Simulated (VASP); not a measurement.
Wanted: the native input for a VASP 6.6.1 run.

```
Task                   : single point
Functional             : PBE
Potentials or basis    : VASP PAW PBE potentials, release 64 (Y_sv, F)
Cutoff                 : 600 eV
k mesh                 : 3 × 3 × 4
Occupations            : gaussian, width 0.2 eV
Spin                   : no spin polarisation
Dipole correction      : no
Further INCAR settings : ALGO = Normal; EDIFF = 1e-06; NBANDS = 32
```

The structure of Y3F2 lies in POSCAR:

```
Y3F2
1.0
    5.9439583926     -0.0000000030      0.0000000000
   -2.9719791937      5.1476189685      0.0000000000
    0.0000000000      0.0000000000      4.5912425618
Y F
3 2
Direct
    0.5000000000      0.0000000000      0.5000000000
    0.0000000000      0.5000000000      0.5000000000
    0.5000000000      0.5000000000      0.5000000000
    0.0000000000      0.0000000000      0.5000000000
    0.0000000000      0.0000000000      0.0000000000
```

The cell was generated, and may not be a known phase.

The input as run:

INCAR

```
PREC = Accurate
ENCUT = 600
EDIFF = 1E-6
ISMEAR = 0
SIGMA = 0.2
LREAL = F
LASPH = T
NELM = 120
ALGO = Normal
ISIF = 2
LWAVE = F
LCHARG = F
GGA = PE
NBANDS = 32
GGA_COMPAT = F
```

KPOINTS

```
regular mesh
0
Gamma
  3 3 4
```

Potentials or basis: VASP PAW PBE potentials, release 64 (Y_sv, F).

Launch:

```sh
$ cat potpaw_PBE.64/Y_sv/POTCAR potpaw_PBE.64/F/POTCAR > POTCAR
$ mpirun -np 1 vasp_std > vasp.out
```

Results of the run:

| Item | Value |
| --- | --- |
| Pressure | 0.1 GPa |
| Band gap on the k mesh | zero (an odd number of electrons rules out a gap without spin polarisation) |

Caveat: the k points lie up to 0.41 Å⁻¹ apart, too coarse for converged energies and pressures of a metal.

Wall time 96 s on 1 thread of Intel Xeon 8481C (shared host), peak memory 0.31 GiB.
